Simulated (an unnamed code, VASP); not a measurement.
# One calculation of Lu, two programs

```xyz
2
Lattice="2.8770 0.0000 0.0000 -1.4385 2.4915 0.0000 0.0000 0.0000 4.7092" Properties=species:S:1:pos:R:3 pbc="T T T"
Lu    0.0000    1.6610    1.1773
Lu    1.4385    0.8305    3.5319
```

Change from the starting cell: volume scaled by 0.58, LAPW.

Alike in both runs: task single point; functional PBE; k mesh 14 × 14 × 8; occupations fermi-dirac, width 0.05 eV; no spin polarisation.

|  | VASP | unnamed code |
| --- | --- | --- |
| version | VASP 6.6.1 | unnamed code |
| potentials or method | VASP PAW PBE potentials, release 64 (Lu), cutoff 520 eV | all-electron LAPW, scalar-relativistic |

VASP gave:

* pressure (GPa): 61.6

Q: What did the unnamed code give for the same quantities?

A: Pressure (GPa): 60.3.

Both programs put the cell under a high pressure, so it lies far from rest at this level. The unnamed code ran all-electron here, and VASP with PAW potentials.

Neither program's run includes spin-orbit coupling. Noted on VASP's run: the cell as given lies far from equilibrium.

Run times:

- unnamed code: 76 s of wall time on 1 thread of an Arm Neoverse V1, started by `dft run input.yaml --threads 1 --pin off --max-ram 2048MiB --backend cpu --events-out ev --progress --plain --runs-dir out`.

Each run was timed once on a shared host, so it is rough. A run may also have computed things that aren't shown. The unnamed code was a development build. These times show the scale of the cost.
